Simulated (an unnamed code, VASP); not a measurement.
**HfO2: VASP beside the unnamed code**

The input INCAR:

```
PREC = Accurate ; ENCUT = 520
EDIFF = 1E-6 ; ISMEAR = 0
SIGMA = 0.05 ; LREAL = False
LASPH = True ; NELM = 120
ALGO = Normal ; ISIF = 2
LWAVE = False ; LCHARG = False
LDIPOL = True ; IDIPOL = 3
DIPOL = 0.5 0.5 0.459 ; GGA = PE
IVDW = 12 ; NBANDS = 106
GGA_COMPAT = False ; NELMDL = -8
```

KPOINTS

```
regular mesh
0
Gamma
  3 3 1
```

The input POSCAR:

```
HfO2
1.0
    5.1260959495      0.0000000000      0.0000000000
    0.0000000000      5.2021810315      0.0000000000
    0.0000000000      0.0000000000     28.1654087261
O Hf
16 8
Direct
    0.6347922141      0.2419181661      0.2840363539
    0.5361300051      0.7580818339      0.2917776823
    0.1832406017      0.3358219371      0.3172860735
    0.0731427271      0.8358219371      0.3514226113
    0.7202533237      0.2580818339      0.3769310025
    0.6215911147      0.7419181661      0.3846723310
    0.2687017113      0.1641780629      0.4101807222
    0.1586038367      0.6641780629      0.4443172600
    0.8023191264      0.2390583458      0.4695456786
    0.7088166911      0.7531210201      0.4797641595
    0.3458666599      0.3255028716      0.5009455090
    0.2487903887      0.8264400328      0.5409743637
    0.8751185140      0.2583022618      0.5612983758
    0.7998495879      0.7423294712      0.5761371893
    0.4043982336      0.2104527744      0.5903134443
    0.3528369135      0.7069374066      0.6376334565
    0.8445046143      0.5424419733      0.3265901630
    0.4118787145      0.0424419733      0.3421185218
    0.9299657239      0.9575580267      0.4194848116
    0.4973398241      0.4575580267      0.4350131705
    0.0187059886      0.5413645950      0.5137632746
    0.5814058771      0.0449116818      0.5274328350
    0.1117110805      0.9709381819      0.6086855356
    0.6445510409      0.4579291580      0.6197810679
```

Input for the unnamed code:

```yaml
crystal:
  lattice:
    - [5.1260959495, 0.0, 0.0]
    - [0.0, 5.2021810315, 0.0]
    - [0.0, 0.0, 28.1654087261]
  atoms:
    - { symbol: O, position: [0.6347922141, 0.2419181661, 0.2840363539] }
    - { symbol: O, position: [0.5361300051, 0.7580818339, 0.2917776823] }
    - { symbol: O, position: [0.1832406017, 0.3358219371, 0.3172860735] }
    - { symbol: Hf, position: [0.8445046143, 0.5424419733, 0.326590163] }
    - { symbol: Hf, position: [0.4118787145, 0.0424419733, 0.3421185218] }
    - { symbol: O, position: [0.0731427271, 0.8358219371, 0.3514226113] }
    - { symbol: O, position: [0.7202533237, 0.2580818339, 0.3769310025] }
    - { symbol: O, position: [0.6215911147, 0.7419181661, 0.384672331] }
    - { symbol: O, position: [0.2687017113, 0.1641780629, 0.4101807222] }
    - { symbol: Hf, position: [0.9299657239, 0.9575580267, 0.4194848116] }
    - { symbol: Hf, position: [0.4973398241, 0.4575580267, 0.4350131705] }
    - { symbol: O, position: [0.1586038367, 0.6641780629, 0.44431726] }
    - { symbol: O, position: [0.8023191264, 0.2390583458, 0.4695456786] }
    - { symbol: O, position: [0.7088166911, 0.7531210201, 0.4797641595] }
    - { symbol: O, position: [0.3458666599, 0.3255028716, 0.500945509] }
    - { symbol: Hf, position: [0.0187059886, 0.541364595, 0.5137632746] }
    - { symbol: Hf, position: [0.5814058771, 0.0449116818, 0.527432835] }
    - { symbol: O, position: [0.2487903887, 0.8264400328, 0.5409743637] }
    - { symbol: O, position: [0.875118514, 0.2583022618, 0.5612983758] }
    - { symbol: O, position: [0.7998495879, 0.7423294712, 0.5761371893] }
    - { symbol: O, position: [0.4043982336, 0.2104527744, 0.5903134443] }
    - { symbol: Hf, position: [0.1117110805, 0.9709381819, 0.6086855356] }
    - { symbol: Hf, position: [0.6445510409, 0.457929158, 0.6197810679] }
    - { symbol: O, position: [0.3528369135, 0.7069374066, 0.6376334565] }
basis:
  ecutwfc: 420
kpoints:
  mp_grid: { grid: [3, 3, 1] }
hamiltonian:
  xc: pbe
  dispersion: d3bj
scf:
  occupations: { method: gaussian, width: 0.05 }
output:
  forces: true
  eigenvalues: true
  write_density: true
  volumetric_format: npy
efield:
  axis: 3
  dipole_correction: true
  ramp_width: 0.04
```

Alike in both runs: task single point; functional PBE; dispersion D3(BJ); k mesh 3 × 3 × 1; occupations gaussian, width 0.05 eV; no spin polarisation.

|  | VASP | unnamed code |
| --- | --- | --- |
| version | VASP 6.6.1 | unnamed code |
| potentials or method | VASP PAW PBE potentials, release 64 (O, Hf_pv) | scalar-relativistic, plane waves, PAW |
| plane-wave cutoff (eV) | 520 | 420 |
| valence electrons in the cell | 176 | 304 |

|  | VASP | unnamed code | unnamed code less VASP |
| --- | --- | --- | --- |
| gap on the k mesh at the Fermi level (eV) | none | none | - |
| rms of the force components (eV/Å) | 0.910 | 0.901 | -0.0089 |

A gap of «none» marks a metal or a gap that the smearing closes. VASP's potentials hold 176 valence electrons a cell and the unnamed code's 304, so a difference there can come from the potentials and not from the codes.

The k mesh is coarse, so the values compare programs but aren't converged. Spin-orbit coupling is off throughout.

How long it took:

- unnamed code: 20 s of wall time on 8 threads of an Arm Neoverse V1, started by `dft run input.yaml --threads 8 --pin off --max-ram 20480MiB --backend cpu --events-out ev --progress --plain --runs-dir out`.

Each time is that of a single run on a host shared with other jobs, which can slow it. A time includes anything else that the run computed. The unnamed code was a development build. These times show the scale of the cost.
